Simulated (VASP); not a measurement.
A run of VASP 6.6.1:

File POSCAR:

```
MgTe
1.0
    4.6067021500      0.0000000000      0.0000000000
   -2.3033510750      3.9895210896      0.0000000000
    0.0000000000      0.0000000000     15.0138893010
Mg Te
4 4
Direct
    0.0000000000      0.0000000000     -0.0004098341
    0.3333333333      0.6666666667      0.2500195272
    0.0000000000      0.0000000000      0.4995901659
    0.6666666667      0.3333333333      0.7500195272
    0.0000000000      0.0000000000      0.1875010159
    0.3333333333      0.6666666667      0.4378892911
    0.0000000000      0.0000000000      0.6875010159
    0.6666666667      0.3333333333      0.9378892911
```

The input INCAR.step1:

```
ALGO = Normal
EDIFF = 1E-5
EDIFFG = -0.005
ENCUT = 660
GGA = PE
GGA_COMPAT = F
IBRION = 2
ISIF = 3
ISMEAR = -1
LASPH = T
LCHARG = F
LREAL = F
LWAVE = T
NELM = 120
NELMIN = 4
NSW = 100
PREC = Accurate
SIGMA = 0.02
```

The input INCAR.step2:

```
ALGO = Normal
EDIFF = 1E-7
EDIFFG = -0.005
ENCUT = 660
GGA_COMPAT = F
IBRION = 2
ISIF = 3
ISMEAR = -1
ISTART = 1
LASPH = T
LCHARG = F
LMIXTAU = T
LREAL = F
LWAVE = F
METAGGA = R2SCAN
NELM = 120
NELMIN = 4
NSW = 80
PREC = Accurate
SIGMA = 0.02
```

File KPOINTS:

```
k-points
0
Gamma
  6 6 2
```

Potentials or basis: VASP PAW PBE potentials, release 64 (Mg, Te).

Launch:

```console
$ cat potpaw_PBE.64/Mg/POTCAR potpaw_PBE.64/Te/POTCAR > POTCAR
$ cp INCAR.step1 INCAR
$ mpirun -np 1 vasp_std > vasp.out
$ cp INCAR.step2 INCAR
$ mpirun -np 1 vasp_std > vasp.out
```

Hardware: 1 thread of Oxide Virtual Turin-like Processor (shared host).

Task: Estimate the wall time of this run.

Result: It took 59 min on 1 thread of Oxide Virtual Turin-like Processor (shared host), peak memory 0.59 GiB. Counts: k points 14, ion steps 3.
